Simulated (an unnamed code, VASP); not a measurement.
# Pt: VASP beside the unnamed code

The input POSCAR:

```
Pt
1.0
    0.0000000000      2.0068475000      1.9579000000
    2.0068475000      0.0000000000      1.9579000000
    2.0068475000      2.0068475000      0.0000000000
Pt
1
Direct
    0.0000000000      0.0000000000      0.0000000000
```

The input INCAR.step1:

```
SYSTEM = Pt
PREC = Accurate
ENCUT = 520
ISMEAR = 0
SIGMA = 0.15
LREAL = .False.
LASPH = .True.
NELM = 100
NBANDS = 11
GGA = PE
ALGO = Normal
EDIFF = 1E-4
LWAVE = .True.
LCHARG = .False.
```

Contents of INCAR.step2:

```
SYSTEM = Pt
PREC = Accurate
ENCUT = 520
EDIFF = 1E-7
ISMEAR = 0
SIGMA = 0.15
LREAL = .False.
LASPH = .True.
NELM = 100
ALGO = Normal
ISIF = 2
LWAVE = .False.
LCHARG = .True.
METAGGA = R2SCAN
LMIXTAU = .True.
LELF = .True.
LVHAR = .True.
NBANDS = 11
ISTART = 1
```

File KPOINTS:

```
regular mesh
0
Gamma
  20 20 20
  0 0 0
```

Input for the unnamed code:

```yaml
crystal:
  lattice:
    - [0.0, 2.0068475, 1.9579]
    - [2.0068475, 0.0, 1.9579]
    - [2.0068475, 2.0068475, 0.0]
  atoms:
    - { symbol: Pt, position: [0.0, 0.0, 0.0] }
basis:
  ecutwfc: 500
kpoints:
  mp_grid: { grid: [20, 20, 20] }
hamiltonian:
  xc: r2scan
scf:
  occupations: { method: gaussian, width: 0.15 }
output:
  forces: true
  stress: true
  eigenvalues: true
```

Change from the starting cell: strain +0.025 along x and y, +0.000 along z, atoms carried along.

Alike in both runs: task single point; functional r2SCAN; k mesh 20 × 20 × 20; occupations gaussian, width 0.15 eV; no spin polarisation.

```csv
,VASP,unnamed code
version,VASP 6.6.1,unnamed code
potentials or method,"VASP PAW PBE potentials, release 64 (Pt)","scalar-relativistic, plane waves, PAW"
plane-wave cutoff (eV),520,500
valence electrons in the cell,10,18
```

```tsv
	VASP	unnamed code	unnamed code less VASP
gap on the k mesh at the Fermi level (eV)	none	none	-
pressure (GPa)	-7.0	-7.5	-0.55
traceless stress, the component that is largest in VASP (GPa)	1.07	1.05	-0.020
```

VASP's potentials were made for PBE, not for r2SCAN. A gap of «none» marks a metal or a gap that the smearing closes. VASP's potentials hold 10 valence electrons a cell and the unnamed code's 18, so a difference there can come from the potentials and not from the codes.

Neither program's run includes spin-orbit coupling.

Cost of the runs:

- unnamed code: 15 s of wall time on 1 thread of an Intel Xeon Platinum 8259CL (Skylake/Cascade Lake), started by `dft run input.yaml --threads 1 --pin off --max-ram 2560MiB --backend cpu --events-out ev --progress --plain --runs-dir out`.

Each run was timed once on a host shared with other jobs, which can slow it. A run may also have computed things that aren't shown. The unnamed code was a development build. These times show the scale of the cost.
